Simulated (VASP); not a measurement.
# InSb (P1) in VASP: single point with r2SCAN

Aim: the single point of InSb with r2SCAN.

All numbers are computed with VASP 6.6.1; they aren't measurements. Logs are shortened: lines on timing, memory, paths and dates and some standing lists are left out, and cuts for length are marked.

### Step 1. The cell of the first run

The typed cell holds 16 atoms: a = 8.605 Å, b = 8.605 Å, c = 8.605 Å, α = 60.00°, β = 60.00°, γ = 60.00°.

### Step 2. Single point, r2SCAN

Input file POSCAR:

```
InSb
1.0
    0.0000000000      6.0844212426      6.0844212426
    6.0844212426      0.0000000000      6.0844212426
    6.0844212426      6.0844212426      0.0000000000
In Sb
8 8
Direct
    0.0060930199     -0.0175365077      0.0232612921
    0.0179996578      0.0079881879      0.4795035359
   -0.0250659009      0.5108772677      0.0196274214
   -0.0177108875      0.4758509289      0.5314775837
    0.5261932684     -0.0199832482     -0.0135893780
    0.5084596179     -0.0059681108      0.4948540510
    0.4813959920      0.5323530161     -0.0396677006
    0.5180313582      0.5053621170      0.4842654515
    0.2446953359      0.2110065114      0.3251881192
    0.2370098063      0.2964085536      0.7627893131
    0.2727009577      0.6953293224      0.2606337459
    0.2237054184      0.7160567663      0.7404257234
    0.7812626395      0.2690449814      0.2522759255
    0.7145936033      0.2700499250      0.7474862963
    0.7456779074      0.7571330643      0.2479656552
    0.7658361107      0.7953968516      0.6823473153
```

Input file INCAR.step1:

```
SYSTEM = InSb
PREC = Accurate
ENCUT = 520
ISMEAR = -1
SIGMA = 0.069
LREAL = Auto
LASPH = .TRUE.
NELM = 100
NBANDS = 86
GGA = PE
ALGO = Normal
EDIFF = 1E-4
LWAVE = .TRUE.
LCHARG = .FALSE.
```

Input file INCAR.step2:

```
SYSTEM = InSb
PREC = Accurate
ENCUT = 520
EDIFF = 1E-6
ISMEAR = -1
SIGMA = 0.069
LREAL = Auto
LASPH = .TRUE.
NELM = 100
ALGO = Normal
ISIF = 2
LWAVE = .FALSE.
LCHARG = .FALSE.
METAGGA = R2SCAN
LMIXTAU = .TRUE.
NBANDS = 86
ISTART = 1
```

Input file KPOINTS:

```
regular mesh
0
G
  2 2 2
  0 0 0
```

Potentials or basis: VASP PAW PBE potentials, release 64 (In_d, Sb).

Started as:

```console
> cat potpaw_PBE.64/In_d/POTCAR potpaw_PBE.64/Sb/POTCAR > POTCAR
> cp INCAR.step1 INCAR
> mpirun -np 1 vasp_std > vasp.out
> cp INCAR.step2 INCAR
> mpirun -np 1 vasp_std > vasp.out
```

OUTCAR:

```text
SYSTEM = InSb
   PREC = Accurate
   ENCUT = 520
   EDIFF = 1E-6
   ISMEAR = -1
   LREAL = Auto
   LASPH = .TRUE.
   NELM = 100
   ISIF = 2
   METAGGA = R2SCAN
   ISTART = 1

 ion  position               nearest neighbor table
   1  0.006  0.982  0.023-  15 2.96  11 3.08  13 3.16  10 3.34  12 3.38  14 3.45   7 4.01
   2  0.018  0.008  0.480-   9 2.67  13 2.83  16 2.84  12 2.89  14 3.24  11 3.26
   3  0.975  0.511  0.020-  13 2.66  12 2.80  10 2.88  15 2.89  16 3.37   9 3.51   5 3.96   8 3.97

   4  0.982  0.476  0.531-   9 2.89  14 2.90  16 2.96  10 3.01  11 3.12  15 3.18
   5  0.526  0.980  0.986-  15 2.94  14 2.94  16 3.02  10 3.18  11 3.28   9 3.50   3 3.96
   6  0.508  0.994  0.495-   9 2.67  16 2.73  15 2.94  13 3.34  12 3.44  10 3.48   7 3.99
   7  0.481  0.532  0.960-  11 2.89  14 2.90  12 2.95  16 3.33   9 3.49  13 3.61   6 3.99   1 4.01

   8  0.518  0.505  0.484-  14 2.81  13 2.86  11 2.88  12 2.90  15 2.92  10 3.01   3 3.97
   9  0.245  0.211  0.325-   2 2.67   6 2.67   4 2.89   7 3.49   5 3.50   3 3.51
  10  0.237  0.296  0.763-   3 2.88   4 3.01   8 3.01   5 3.18   1 3.34  12 3.46   6 3.48
  11  0.273  0.695  0.261-   8 2.88   7 2.89   1 3.08   4 3.12   2 3.26   5 3.28
  12  0.224  0.716  0.740-   3 2.80   2 2.89   8 2.90   7 2.95   1 3.38   6 3.44  10 3.46
  13  0.781  0.269  0.252-   3 2.66   2 2.83   8 2.86   1 3.16   6 3.34   7 3.61
  14  0.715  0.270  0.747-   8 2.81   4 2.90   7 2.90   5 2.94   2 3.24   1 3.45
  15  0.746  0.757  0.248-   3 2.89   8 2.92   5 2.94   6 2.94   1 2.96   4 3.18
  16  0.766  0.795  0.682-   6 2.73   2 2.84   4 2.96   5 3.02   7 3.33   3 3.37

  LATTYP: Found a face centered cubic cell.
 ALAT       =    12.1688424852

  Lattice vectors:

 A1 = (   0.0000000000,   6.0844212426,   6.0844212426)
 A2 = (   6.0844212426,   0.0000000000,   6.0844212426)
 A3 = (   6.0844212426,   6.0844212426,   0.0000000000)

Analysis of symmetry for initial positions (statically):
=====================================================================
 Subroutine PRICEL returns:
 Original cell was already a primitive cell.

 Routine SETGRP: Setting up the symmetry group for a
 face centered cubic supercell.

 Subroutine GETGRP returns: Found  1 space group operations
 (whereof  1 operations were pure point group operations)
 out of a pool of 48 trial point group operations.

The static configuration has the point symmetry C_1 .

Analysis of symmetry for dynamics (positions and initial velocities):
=====================================================================
 Subroutine PRICEL returns:
 Original cell was already a primitive cell.

 Routine SETGRP: Setting up the symmetry group for a
 face centered cubic supercell.

 Subroutine GETGRP returns: Found  1 space group operations
 (whereof  1 operations were pure point group operations)
 out of a pool of 48 trial point group operations.

The dynamic configuration has the point symmetry C_1 .

 Subroutine INISYM returns: Found  1 space group operations
 (whereof  1 operations are pure point group operations),
 and found     1 'primitive' translations

----------------------------------------------------------------------------------------

                                     Primitive cell

  volume of cell :     450.4928

  direct lattice vectors                    reciprocal lattice vectors
     0.000000000  6.084421243  6.084421243    -0.082177085  0.082177085  0.082177085
     6.084421243  0.000000000  6.084421243     0.082177085 -0.082177085  0.082177085
     6.084421243  6.084421243  0.000000000     0.082177085  0.082177085 -0.082177085

  length of vectors
     8.604671040  8.604671040  8.604671040     0.142334886  0.142334886  0.142334886

  position of ions in fractional coordinates (direct lattice)
     0.006093020  0.982463492  0.023261292
     0.017999658  0.007988188  0.479503536
     0.974934099  0.510877268  0.019627421
     0.982289112  0.475850929  0.531477584
     0.526193268  0.980016752  0.986410622
     0.508459618  0.994031889  0.494854051
[... 8 lines left out ...]
     0.745677907  0.757133064  0.247965655
     0.765836111  0.795396852  0.682347315

  ion indices of the primitive-cell ions
   primitive index   ion index
                 1           1
                 2           2
                 3           3
                 4           4
                 5           5
                 6           6
[... 8 lines left out ...]
                15          15
                16          16

----------------------------------------------------------------------------------------

 KPOINTS: regular mesh

Automatic generation of k-mesh.
 Grid dimensions read from file:
 generate k-points for:    2    2    2

 Generating k-lattice:

  Cartesian coordinates                     Fractional coordinates (reciprocal lattice)
    -0.041088542  0.041088542  0.041088542     0.500000000  0.000000000  0.000000000
     0.041088542 -0.041088542  0.041088542     0.000000000  0.500000000  0.000000000
     0.041088542  0.041088542 -0.041088542     0.000000000  0.000000000  0.500000000

  Length of vectors
     0.071167443  0.071167443  0.071167443

  Shift w.r.t. Gamma in fractional coordinates (k-lattice)
     0.000000000  0.000000000  0.000000000

 Subroutine IBZKPT returns following result:
 ===========================================

 Found      8 irreducible k-points:

 Following reciprocal coordinates:
            Coordinates               Weight
  0.000000  0.000000  0.000000      1.000000
  0.500000  0.000000  0.000000      1.000000
  0.000000  0.500000  0.000000      1.000000
  0.000000  0.000000  0.500000      1.000000
  0.500000  0.500000  0.500000      1.000000
  0.500000  0.500000  0.000000      1.000000
  0.000000  0.500000  0.500000      1.000000
  0.500000  0.000000  0.500000      1.000000
   k-points           NKPTS =      8   k-points in BZ     NKDIM =      8   number of bands    NBANDS=     86
   number of dos      NEDOS =    301   number of ions     NIONS =     16
   total plane-waves  NPLWV = 262144
   dimension x,y,z NGX =    64 NGY =   64 NGZ =   64
   dimension x,y,z NGXF=   128 NGYF=  128 NGZF=  128
   ions per type =               8   8
   NGX,Y,Z   is equivalent  to a cutoff of  12.37, 12.37, 12.37 a.u.
   NGXF,Y,Z  is equivalent  to a cutoff of  24.73, 24.73, 24.73 a.u.
 SYSTEM =  InSb
   PREC   = accura    normal or accurate (medium, high low for compatibility)
   ISTART =      1    job   : 0-new  1-cont  2-samecut
   ICHARG =      0    charge: 1-file 2-atom 10-const
   ISPIN  =      1    spin polarized calculation?
   LNONCOLLINEAR =      F non collinear calculations
   LSORBIT =      F    spin-orbit coupling
   LASPH  =      T    aspherical Exc in radial PAW
   ENCUT  =  520.0 eV  38.22 Ry    6.18 a.u.  16.00 16.00 16.00*2*pi/ulx,y,z
   NELM   =    100;   NELMIN=  2; NELMDL=  0     # of ELM steps
   EDIFF  = 0.1E-05   stopping-criterion for ELM
   LREAL  =      T    real-space projection
   EDIFFG = 0.1E-04   stopping-criterion for IOM
   NSW    =      0    number of steps for IOM
   IBRION =     -1    ionic relax: 0-MD 1-quasi-New 2-CG
   NFREE  =      0    steps in history (QN), initial steepest desc. (CG)
   ISIF   =      2    stress and relaxation
   ISYM   =      2    0-nonsym 1-usesym 2-fastsym
   POTIM  = 0.5000    time-step for ionic-motion
   TEBEG  =    0.0;   TEEND  =   0.0 temperature during run
   PSTRESS=    0.0 pullay stress
   NELECT =     144.0000    total number of electrons
   NUPDOWN=      -1.0000    fix difference up-down
   EMIN   =  10.00;   EMAX   =-10.00  energy-range for DOS
   EFERMI =   0.00;   METHOD = LEGACY
   ISMEAR =    -1;   SIGMA  =   0.07  broadening in eV -4-tet -1-fermi 0-gaus
   EFERMI_NEDOS =   21; number of points for ismear=-14 and -15
   IALGO  =     38    algorithm
   IMIX   =      4    mixing-type and parameters
     AMIX     =   0.40;   BMIX     =  1.00
     AMIX_MAG =   1.60;   BMIX_MAG =  1.00
  volume/ion in A,a.u.               =      28.16       190.00
  Fermi-wavevector in a.u.,A,eV,Ry     =   1.119351  2.115267 17.047382  1.252947
  Thomas-Fermi vector in A             =   2.255990
   LORBIT       =      0    0 simple, 1 ext, 2 COOP (PROOUT), +10 PAW based schemes
   METAGGA = R2SCAN    functional components
   LHFCALC =     F    Hartree Fock is set to
   AEXX    =    0.0000 exact exchange contribution
   IVDW    =     0    specifies the selected vdW correction
   LEPSILON=     F    determine dielectric tensor
   LRPA    =     F    only Hartree local field effects (RPA)
 non-spin polarized calculation
  energy-cutoff  :      520.00
  volume of cell :      450.49
 maximum number of plane-waves:     12150
 NGX is ok and might be reduce to    64
   NGX = 31   NGY = 31   NGZ = 31

 number of electron     144.0000005 magnetization

 Free energy of the ion-electron system (eV)
  ---------------------------------------------------
  ext. energy  EPLUGINS =         0.00000000
  ---------------------------------------------------
  free energy    TOTEN  =      -384.00016371 eV

  energy without entropy =     -383.83717744  energy(sigma->0) =     -383.91867057

 E-fermi :   7.0288     XC(G=0): -10.3746

 val. band max:        7.0077562563   @ k =   0.5000   0.0000   0.5000
 cond. band min:       7.0484806103   @ k =   0.0000   0.5000   0.0000
 fundamental gap:      0.0407243540
 Fermi energy:         7.0288068164

 k-point     1 :       0.0000    0.0000    0.0000
  band No.  band energies     occupation
      1      -8.6158      2.00000
      2      -8.5718      2.00000
      3      -8.4523      2.00000
      4      -8.4395      2.00000
      5      -8.4099      2.00000
      6      -8.3906      2.00000
[... 76 lines left out ...]
     83       9.5888      0.00000
     84       9.6114      0.00000

 k-point     2 :       0.5000    0.0000    0.0000
  band No.  band energies     occupation
      1      -8.5724      2.00000
      2      -8.5557      2.00000
      3      -8.4869      2.00000
      4      -8.4310      2.00000
      5      -8.4037      2.00000
      6      -8.3871      2.00000
[... 511 lines left out ...]
     83      10.3273      0.00000
     84      10.5330      0.00000

 k-point     8 :       0.5000    0.0000    0.5000
  band No.  band energies     occupation
      1      -8.5611      2.00000
      2      -8.5554      2.00000
      3      -8.4926      2.00000
      4      -8.4410      2.00000
      5      -8.3998      2.00000
      6      -8.3908      2.00000
[... 76 lines left out ...]
     83      10.2932      0.00000
     84      10.3704      0.00000
 [bands above 84 left out]

------------------------ aborting loop because EDIFF is reached ----------------------------------------

  FORCE on cell =-STRESS in cart. coord.  units (eV):
  Direction    XX          YY          ZZ          XY          YZ          ZX
  --------------------------------------------------------------------------------------
  -------------------------------------------------------------------------------------
  Total       11.3967359     13.5692058     13.9135251      0.2265303      0.8812238     -0.9811089
  in kB       40.5324866     48.2588751     49.4834464      0.8056547      3.1340720     -3.4893133
  external PRESSURE =      46.0916027 kB  Pullay stress =       0.0000000 kB

 VOLUME and BASIS-vectors are now :
 -----------------------------------------------------------------------------
  energy-cutoff  :      520.00
  volume of cell :      450.49
      direct lattice vectors                 reciprocal lattice vectors
     0.000000000  6.084421243  6.084421243    -0.082177085  0.082177085  0.082177085
     6.084421243  0.000000000  6.084421243     0.082177085 -0.082177085  0.082177085
     6.084421243  6.084421243  0.000000000     0.082177085  0.082177085 -0.082177085

 POSITION                                       TOTAL-FORCE (eV/Angst)
 -----------------------------------------------------------------------------------
      6.11925      0.17860      6.01479         0.195399     -0.153601      0.352456
      2.96610      3.02702      0.15812        -0.241650     -0.154812     -0.810163
      3.22781      6.05133      9.04030         0.105966     -0.102588      0.720716
      6.12901      9.21039      8.87194         0.076062      0.039770      0.390660
     11.96457      9.20332      9.16442         0.133985     -0.310341     -0.414264
      9.05901      6.10458      9.14179         0.173068      0.401908      0.215169
[... 8 lines left out ...]
      6.11544      6.04575      9.14373        -0.030654      0.151331      0.195883
      8.99122      8.81136      9.49920         0.179133      0.483192     -0.542287
 -----------------------------------------------------------------------------------
    total drift:                                0.002377     -0.015669      0.007694

  FREE ENERGIE OF THE ION-ELECTRON SYSTEM (eV)
  ---------------------------------------------------
  free  energy   TOTEN  =      -384.0001637086 eV

  energy  without entropy=     -383.8371774361  energy(sigma->0) =     -383.91867057
```

Run time: 18 min. Hardware: 1 thread of AMD EPYC 9R45 (Zen 5), shared host; peak memory 0.69 GiB.

Results:

* Free energy: -384.0002 eV
* Pressure: 4.6 GPa
* Largest force: 1.443 eV/Å
* Band gap on the k mesh: zero (band 72 reaches 7.19 eV, above the bottom of band 73 at 6.71 eV)

Forces on the atoms (eV/Å):
```
In   0.195 -0.154  0.352
In  -0.242 -0.155 -0.810
In   0.106 -0.103  0.721
In   0.076  0.040  0.391
In   0.134 -0.310 -0.414
In   0.173  0.402  0.215
In   0.075  0.351 -0.036
In   0.010 -0.231 -0.199
Sb  -0.055 -0.768  1.220
Sb  -0.364  0.228 -0.315
Sb  -0.161 -0.351  0.208
Sb   0.409  0.075  0.090
Sb  -0.872 -0.289 -1.078
Sb   0.367  0.631  0.002
Sb  -0.031  0.151  0.196
Sb   0.179  0.483 -0.542
```

Caveat: the k points lie up to 0.45 Å⁻¹ apart; the PAW data sets were made with another functional, which shifts forces and pressure a little; spin-orbit coupling is left out, which moves the levels of the heavy elements.
